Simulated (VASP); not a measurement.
# Li (Im-3m) in VASP: a series of runs, part 2 of 2

VASP 6.6.1. The steps go on from the part before.

### 4 Single point, PBE

INCAR reads:

```
PREC = Accurate
ENCUT = 750
EDIFF = 1E-6
ISMEAR = 0
SIGMA = 0.1
LREAL = False
LASPH = True
NELM = 120
ALGO = Normal
ISIF = 2
LWAVE = False
LCHARG = False
GGA = PE
NBANDS = 10
GGA_COMPAT = False
```

KPOINTS reads:

```
regular mesh
0
Gamma
  10 10 10
```

POSCAR reads:

```
Li
1.0
    3.4341500000      0.0000000000      0.0000000000
    0.0000000000      3.4341500000      0.0000000000
    0.0000000000      0.0000000000      3.4341500000
Li
2
Direct
    0.0000000000      0.0000000000      0.0000000000
    0.5000000000      0.5000000000      0.5000000000
```

Potentials or basis: VASP PAW PBE potentials, release 64 (Li_sv).

Run with:

```
cat potpaw_PBE.64/Li_sv/POTCAR > POTCAR
mpirun -np 1 vasp_std > vasp.out
```

OUTCAR:

```text
PREC = Accurate
   ENCUT = 750
   EDIFF = 1E-6
   ISMEAR = 0
   LREAL = False
   LASPH = True
   NELM = 120
   ISIF = 2
   GGA = PE

 ion  position               nearest neighbor table
   1  0.000  0.000  0.000-
   2  0.500  0.500  0.500-

  LATTYP: Found a simple cubic cell.
 ALAT       =     3.4341500000

  Lattice vectors:

 A1 = (   3.4341500000,   0.0000000000,   0.0000000000)
 A2 = (   0.0000000000,   3.4341500000,   0.0000000000)
 A3 = (   0.0000000000,   0.0000000000,   3.4341500000)

Analysis of symmetry for initial positions (statically):
=====================================================================
 Subroutine PRICEL returns following result:

  LATTYP: Found a body centered cubic cell.
 ALAT       =     3.4341500000

  Lattice vectors:

 A1 = (   1.7170750000,   1.7170750000,  -1.7170750000)
 A2 = (  -1.7170750000,   1.7170750000,   1.7170750000)
 A3 = (   1.7170750000,  -1.7170750000,   1.7170750000)

   2 primitive cells build up your supercell.

 Routine SETGRP: Setting up the symmetry group for a
[... 175 lines left out ...]
  energy without entropy =       -3.80159738  energy(sigma->0) =       -3.80502909

 E-fermi :   0.6677     XC(G=0):  -7.0467

 val. band max:        0.6481125181   @ k =   0.5000   0.4000   0.0000
 cond. band min:       0.7266369245   @ k =   0.4000   0.1000   0.1000
 fundamental gap:      0.0785244064
 Fermi energy:         0.6677175537

 k-point     1 :       0.0000    0.0000    0.0000
  band No.  band energies     occupation
      1     -45.8929      2.00000
      2     -45.8601      2.00000
      3      -2.9459      2.00000
      4       6.1522      0.00000
      5       6.1522      0.00000
      6       6.1522      0.00000
      7       8.4057      0.00000
      8       8.4057      0.00000
      9      14.5517      0.00000
     10      15.2434      0.00000
[... 287 lines left out ...]
 k-point    24 :       0.3000    0.1000    0.1000
  band No.  band energies     occupation
      1     -45.8839      2.00000
      2     -45.8665      2.00000
      3      -1.8973      2.00000
      4       1.9979      0.00000
      5       5.8771      0.00000
      6       7.1239      0.00000
      7      10.7295      0.00000
      8      11.3362      0.00000
      9      11.4232      0.00000
     10      13.3257      0.00000

 [... further k-points ...]
[... 5 lines left out ...]
  --------------------------------------------------------------------------------------
  -------------------------------------------------------------------------------------
  Total       -0.0288368     -0.0288368     -0.0288368     -0.0000000     -0.0000000      0.0000000
  in kB       -1.1407733     -1.1407733     -1.1407733     -0.0000000     -0.0000000      0.0000000
  external PRESSURE =      -1.1407733 kB  Pullay stress =       0.0000000 kB

 VOLUME and BASIS-vectors are now :
 -----------------------------------------------------------------------------
  energy-cutoff  :      750.00
  volume of cell :       40.50
      direct lattice vectors                 reciprocal lattice vectors
     3.434150000  0.000000000  0.000000000     0.291192872  0.000000000  0.000000000
     0.000000000  3.434150000  0.000000000     0.000000000  0.291192872  0.000000000
     0.000000000  0.000000000  3.434150000     0.000000000  0.000000000  0.291192872

 POSITION                                       TOTAL-FORCE (eV/Angst)
 -----------------------------------------------------------------------------------
      0.00000      0.00000      0.00000         0.000000     -0.000000      0.000000
      1.71707      1.71707      1.71707        -0.000000      0.000000     -0.000000
 -----------------------------------------------------------------------------------
    total drift:                                0.000000      0.000000     -0.000000

  FREE ENERGIE OF THE ION-ELECTRON SYSTEM (eV)
  ---------------------------------------------------
  free  energy   TOTEN  =        -3.8084607998 eV

  energy  without entropy=       -3.8015973819  energy(sigma->0) =       -3.80502909
```

It took 17 s on 1 thread of Intel Xeon 8481C, shared host; peak memory 0.17 GiB.

What came out:

```
Free energy            : -3.8085 eV
Pressure               : -0.1 GPa
Band gap on the k mesh : zero (bands 3 and 4 overlap by 4.54 eV)
```

### 5 Single point, HSE06

POSCAR is that of step 4.

INCAR.step1 reads:

```
SYSTEM = Li
  ALGO = Normal
  EDIFF = 1E-5
  ENCUT = 650
  GGA = PE
  GGA_COMPAT = .False.
  ISIF = 2
  ISMEAR = 0
  LASPH = .True.
  LCHARG = .False.
  LREAL = .False.
  LWAVE = .True.
  NBANDS = 10
  NELM = 120
  PREC = Accurate
  SIGMA = 0.1
```

INCAR.step2 reads:

```
SYSTEM = Li
  ALGO = Normal
  EDIFF = 1E-6
  ENCUT = 650
  GGA = PE
  GGA_COMPAT = .False.
  HFSCREEN = 0.2079
  ISIF = 2
  ISMEAR = 0
  ISTART = 1
  LASPH = .True.
  LCHARG = .False.
  LHFCALC = .True.
  LREAL = .False.
  LWAVE = .False.
  NBANDS = 10
  NELM = 120
  PREC = Accurate
  PRECFOCK = Normal
  SIGMA = 0.1
```

KPOINTS reads:

```
k-points
0
Gamma
  6 6 6
  0 0 0
```

Potentials or basis: VASP PAW PBE potentials, release 64 (Li_sv).

Run with:

```
cat potpaw_PBE.64/Li_sv/POTCAR > POTCAR
cp INCAR.step1 INCAR
mpirun -np 1 vasp_std > vasp.out
cp INCAR.step2 INCAR
mpirun -np 1 vasp_std > vasp.out
```

OUTCAR:

```text
SYSTEM = Li
   EDIFF = 1E-6
   ENCUT = 650
   GGA = PE
   HFSCREEN = 0.2079
   ISIF = 2
   ISMEAR = 0
   ISTART = 1
   LASPH = .True.
   LHFCALC = .True.
   LREAL = .False.
   NELM = 120
   PREC = Accurate
   PRECFOCK = Normal

 ion  position               nearest neighbor table
   1  0.000  0.000  0.000-
   2  0.500  0.500  0.500-

  LATTYP: Found a simple cubic cell.
 ALAT       =     3.4341500000

  Lattice vectors:
[... 465 lines left out ...]
      9       9.6897      0.00000
     10       9.6897      0.00000

------------------------ aborting loop because EDIFF is reached ----------------------------------------

  FORCE on cell =-STRESS in cart. coord.  units (eV):
  Direction    XX          YY          ZZ          XY          YZ          ZX
  --------------------------------------------------------------------------------------
  -------------------------------------------------------------------------------------
  Total        0.0077785      0.0077785      0.0077785     -0.0000000     -0.0000000      0.0000000
  in kB        0.3077139      0.3077139      0.3077139     -0.0000000     -0.0000000      0.0000000
  external PRESSURE =       0.3077139 kB  Pullay stress =       0.0000000 kB

 VOLUME and BASIS-vectors are now :
 -----------------------------------------------------------------------------
  energy-cutoff  :      650.00
  volume of cell :       40.50
      direct lattice vectors                 reciprocal lattice vectors
     3.434150000  0.000000000  0.000000000     0.291192872  0.000000000  0.000000000
     0.000000000  3.434150000  0.000000000     0.000000000  0.291192872  0.000000000
     0.000000000  0.000000000  3.434150000     0.000000000  0.000000000  0.291192872

 POSITION                                       TOTAL-FORCE (eV/Angst)
 -----------------------------------------------------------------------------------
      0.00000      0.00000      0.00000         0.000000      0.000000      0.000000
      1.71707      1.71707      1.71707         0.000000      0.000000      0.000000
 -----------------------------------------------------------------------------------
    total drift:                               -0.000001     -0.000001     -0.000001

  FREE ENERGIE OF THE ION-ELECTRON SYSTEM (eV)
  ---------------------------------------------------
  free  energy   TOTEN  =        -3.9527991549 eV

  energy  without entropy=       -3.9423912121  energy(sigma->0) =       -3.94759518
```

OUTCAR.step1:

```text
SYSTEM = Li
   EDIFF = 1E-5
   ENCUT = 650
   GGA = PE
   ISIF = 2
   ISMEAR = 0
[... 494 lines left out ...]
      0.00000      0.00000      0.00000         0.000000     -0.000000      0.000000
      1.71707      1.71707      1.71707        -0.000000      0.000000     -0.000000
 -----------------------------------------------------------------------------------
    total drift:                                0.000000      0.000000      0.000000

  FREE ENERGIE OF THE ION-ELECTRON SYSTEM (eV)
  ---------------------------------------------------
  free  energy   TOTEN  =        -3.8143987244 eV

  energy  without entropy=       -3.8039769654  energy(sigma->0) =       -3.80918784
```

OSZICAR.step1:

```text
N       E                     dE             d eps       ncg     rms          rms(c)
DAV:   1     0.118969441393E+02    0.11897E+02   -0.26265E+03   400   0.635E+02
DAV:   2    -0.219035613794E+01   -0.14087E+02   -0.13764E+02   516   0.110E+02
DAV:   3    -0.376192335764E+01   -0.15716E+01   -0.15587E+01   642   0.255E+01
DAV:   4    -0.381660206579E+01   -0.54679E-01   -0.54487E-01   528   0.467E+00
DAV:   5    -0.381774374675E+01   -0.11417E-02   -0.11416E-02   542   0.574E-01    0.320E-01
DAV:   6    -0.381554358319E+01    0.22002E-02   -0.57129E-04   694   0.119E-01    0.182E-01
DAV:   7    -0.381440147830E+01    0.11421E-02   -0.13973E-03   714   0.168E-01    0.392E-02
DAV:   8    -0.381439872437E+01    0.27539E-05   -0.17203E-05   446   0.410E-02
   1 F= -.38143987E+01 E0= -.38091878E+01  d E =-.104218E-01
```

It took 5.8 min on 1 thread of Intel Xeon 8481C, shared host; peak memory 0.28 GiB.

What came out:

```yaml
Free_energy: -3.9528 eV
Pressure: 0.0 GPa
Band_gap_on_the_k_mesh: zero (bands 3 and 4 overlap by 5.18 eV)
```

Caveat: the PAW data sets were made with another functional, which shifts forces and pressure a little.

### 6 Summary

```tsv
level	k mesh	cutoff (eV)	grid for exact exchange (PRECFOCK)	share of exact exchange	screening parameter	gap on the mesh (eV)	pressure (GPa)
PBE	6 × 6 × 6	750	-	-	-	none	-0.1
PBE	8 × 8 × 8	750	-	-	-	none	-0.2
PBE	10 × 10 × 10	750	-	-	-	none	-0.1
HSE06	6 × 6 × 6	650	Normal	0.25	0.2079 1/Å	none	0.0
```

Alike in all rows: task single point; potentials or basis VASP PAW PBE potentials, release 64 (Li_sv); no spin polarisation; cell as given; smearing gaussian 0.1 eV.

Caveats: the PAW data sets were made with another functional, which shifts forces and pressure a little (at least some runs).

Absolute energies hang on the potentials; compare differences alone.

The gap in the log of VASP goes by the Fermi energy; the results here count the filled bands.